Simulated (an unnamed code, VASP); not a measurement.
## YN: VASP beside the unnamed code

File POSCAR:

```
YN
1.0
    0.0000000000      2.4480447800      2.4480447800
    2.4480447800      0.0000000000      2.4480447800
    2.4480447800      2.4480447800      0.0000000000
Y N
1 1
Direct
    0.0000000000      0.0000000000      0.0000000000
    0.5000000000      0.5000000000      0.5000000000
```

The input INCAR.step1:

```
PREC = Accurate ; ENCUT = 520
EDIFF = 1E-5 ; ISMEAR = -1
SIGMA = 0.1 ; LREAL = F
LASPH = T ; NELM = 120
ALGO = Normal ; ISIF = 2
LWAVE = T ; LCHARG = F
GGA = PE ; NBANDS = 15
GGA_COMPAT = F ; KPAR = 4
```

INCAR.step2

```
PREC = Accurate ; ENCUT = 520
EDIFF = 1E-6 ; ISMEAR = -1
SIGMA = 0.1 ; LREAL = F
LASPH = T ; NELM = 120
ALGO = Normal ; ISIF = 2
LWAVE = F ; LCHARG = F
GGA = PE ; LHFCALC = T
AEXX = 0.25 ; PRECFOCK = Normal
ISTART = 1 ; NBANDS = 15
GGA_COMPAT = F ; KPAR = 4
```

Contents of KPOINTS:

```
Automatic mesh
0
Gamma
  8 8 8
```

Input for the unnamed code:

```yaml
crystal:
  lattice:
    - [0.0, 2.44804478, 2.44804478]
    - [2.44804478, 0.0, 2.44804478]
    - [2.44804478, 2.44804478, 0.0]
  atoms:
    - { symbol: "Y", position: [0.0, 0.0, 0.0] }
    - { symbol: "N", position: [0.5, 0.5, 0.5] }
  symmetry: { tolerance: 0.0003 }
hamiltonian:
  xc: pbe0
  pseudopotentials: { kind: paw, paw: { folder: soft_1 } }
basis:
  ecutwfc: 420
magnetization:
  spin_polarized: false
scf:
  occupations: { method: fermi_dirac, width: 0.1 }
kpoints:
  mp_grid: { grid: [8, 8, 8], shift: [0, 0, 0] }
output:
  forces: true
  stress: true
  eigenvalues: true
  bader: true
  populations: true
  elf: true
  write_potential: true
  write_density: true
  volumetric_format: npy
  dos:
    e_range: [-12, 8]
    de: 0.05
    projected: { site_lists: { "N": ["N"], "Y": ["Y"] } }
```

Alike in both runs: task single point; functional PBE0; k mesh 8 × 8 × 8; occupations fermi-dirac, width 0.1 eV; no spin polarisation.

|  | VASP | unnamed code |
| --- | --- | --- |
| version | VASP 6.6.1 | unnamed code |
| potentials or method | VASP PAW PBE potentials, release 64 (Y_sv, N) | PAW plane waves |
| plane-wave cutoff (eV) | 520 | 420 |
| valence electrons in the cell | 16 | 16 |

```tsv
	VASP	unnamed code	unnamed code less VASP
pressure (GPa)	-1.8	-1.4	+0.40
```

The unnamed code's warnings: stress exchange threshold loose, stress scf threshold loose.

Cost of the runs:

- unnamed code: 14 s of wall time on 2 threads of an AMD EPYC 9R45 (Zen 5), started by `dft run input.yaml --threads 2 --pin off --max-ram 5632MiB --backend cpu --events-out ev --progress --plain --runs-dir out`.

Each run was timed once on a host shared with other jobs, which can slow it. A run may also have computed things that aren't shown. The unnamed code was a development build.
